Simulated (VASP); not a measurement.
A run of VASP 6.6.1:

INCAR

```
SYSTEM = ZrB2
PREC = Accurate
ENCUT = 500
EDIFF = 1E-6
ISMEAR = 0
SIGMA = 0.0206
LREAL = .False.
LASPH = .True.
NELM = 120
ALGO = Normal
ISIF = 2
LWAVE = .False.
LCHARG = .False.
GGA = PE
NBANDS = 48
GGA_COMPAT = .False.
```

The input KPOINTS:

```
Automatic mesh
0
Gamma
  4 3 4
  0.5 0 0.5
```

The input POSCAR:

```
ZrB2
1.0
    3.3016280000     -0.0403160000     -3.5424020000
   -3.3526850000      5.6567210000      0.0168790000
    1.6509730000      2.8245520000      3.5739390000
Zr B
4 8
Direct
    0.0230670000      0.0259320000      0.0371940000
    0.0029830000      0.4699760000      0.0285100000
    0.4901270000      0.7289500000      0.5109240000
    0.5133380000      0.2279640000      0.5123380000
    0.4254000000      0.8786050000      0.9282530000
    0.3723680000      0.3598610000      0.9261400000
    0.9144450000      0.1306160000      0.4298510000
    0.9145220000      0.6065960000      0.4327790000
    0.0533260000      0.3619520000      0.5930880000
    0.0707400000      0.8462360000      0.6250770000
    0.5324490000      0.6358550000      0.0409030000
    0.6078410000      0.1220350000      0.0663450000
```

Potentials or basis: VASP PAW PBE potentials, release 64 (Zr_sv, B).

Command:

```sh
$ cat potpaw_PBE.64/Zr_sv/POTCAR potpaw_PBE.64/B/POTCAR > POTCAR
$ mpirun -np 1 vasp_std > vasp.out
```

Hardware: 1 thread of Intel Xeon 8481C, on a shared host.

Problem. Estimate the wall time of this run.

Solution. Run time: 4.5 min on 1 thread of Intel Xeon 8481C (shared host), peak memory 0.29 GiB. Counts: scf iterations 14, k points 24.
